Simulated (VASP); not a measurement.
Input of a VASP 6.6.1 run:

INCAR

```
SYSTEM = Al14CN16
PREC     = Accurate       ! precision mode
ENCUT    = 520            ! plane-wave cutoff, eV
EDIFF    = 1E-6           ! SCF threshold, eV
ISMEAR   = -1             ! smearing method
SIGMA    = 0.01           ! smearing width, eV
LREAL    = Auto         
LASPH    = .TRUE.         ! aspherical terms in the spheres
NELM     = 200            ! most SCF steps
ALGO     = Normal         ! electronic algorithm
ISIF     = 2              ! what is computed and relaxed
LWAVE    = .FALSE.        ! write WAVECAR
LCHARG   = .FALSE.        ! write CHGCAR
ISPIN    = 2              ! spin polarisation
MAGMOM   = 0.01 0.1 0.2 0.02 0.29 0.32 0.01 0.04 0 0.42 0.01 0.03 0 0.01 0.02 0 0 0 0 0 0 0 0 0 0 0 0 0 0 0 0 ! initial moments
LORBIT   = 11             ! projections on sites
NUPDOWN  = 2.0            ! fixed moment
NBANDS   = 88             ! bands
GGA_COMPAT= .FALSE.
```

KPOINTS

```
Automatic mesh
0
Gamma
  1 1 1
  0.25 0.25 0.25
```

POSCAR

```
Al14CN16
1.0
    6.2595139128      0.0000000578      0.0000000000
   -3.1297570064      5.4208980350      0.0000000000
    0.0000000000      0.0000000000     10.0348065929
C N Al
1 16 14
Direct
    0.3855707494      0.1141777237      0.2660966526
    0.3677334716      0.1331877984      0.3981675334
    0.1397163593      0.3568532437      0.1813572990
    0.3239614161      0.1750435199      0.9385882457
    0.1612154193      0.3402226469      0.7020453557
    0.3429120532      0.6809412620      0.4421872369
    0.2128642038      0.8851701494      0.1983605655
    0.3306235857      0.6796674761      0.9397519324
    0.1643657991      0.8418523740      0.6869067922
    0.8014300595      0.1467329205      0.4395724306
    0.6131104536      0.2872177064      0.1975201627
    0.8201949831      0.1688918833      0.9396969966
    0.6588303708      0.3362920090      0.6869135187
    0.8335202783      0.6677468439      0.4391367147
    0.6693006728      0.8267040169      0.1894126809
    0.8326369576      0.6668568798      0.9494542883
    0.6665691071      0.8336486490      0.6956836223
    0.3251491871      0.1749135373      0.7475091820
    0.1572493650      0.3421704913      0.9967606696
    0.3390941823      0.6568950518      0.2584530817
    0.1633260963      0.8237070275      0.4982608300
    0.3286707717      0.6720879630      0.7472108051
    0.1748163388      0.8497818839      1.0026221826
    0.8370017858      0.1575712282      0.2553591292
    0.6732867093      0.3392432363      0.4987313318
    0.8282781140      0.1713162423      0.7468616046
    0.6494407285      0.3248575427      1.0020792447
    0.8322246400      0.6680431455      0.2542516330
    0.6629273576      0.8263399286      0.5070573740
    0.8317910347      0.6692338243      0.7538696020
    0.6627543644      0.8359587860      0.9998716068
```

Potentials or basis: VASP PAW LDA potentials, release 64 (C, N, Al).

Run with:

```console
$ cat potpaw_LDA.64/C/POTCAR potpaw_LDA.64/N/POTCAR potpaw_LDA.64/Al/POTCAR > POTCAR
$ mpirun -np 1 vasp_std > vasp.out
```

**Question.** Predict the pressure.

**Answer.** -9.3 GPa.

**Question.** What does it give for the largest force?

**Answer.** 0.444 eV/Å.

Stress tensor (GPa, compression positive):
```
 -8.05  -3.07  -0.01
 -3.07 -11.71   0.34
 -0.01   0.34  -8.03
```

Caveat: the k points lie up to 0.58 Å⁻¹ apart; the total moment is fixed, so each spin has its own Fermi level and the state may be an excited one.

Run time: the LDA single point behind this (31 atoms in its input) took 8.7 min of wall time on one MPI rank of Intel Xeon 8481C. The host was shared with other jobs.
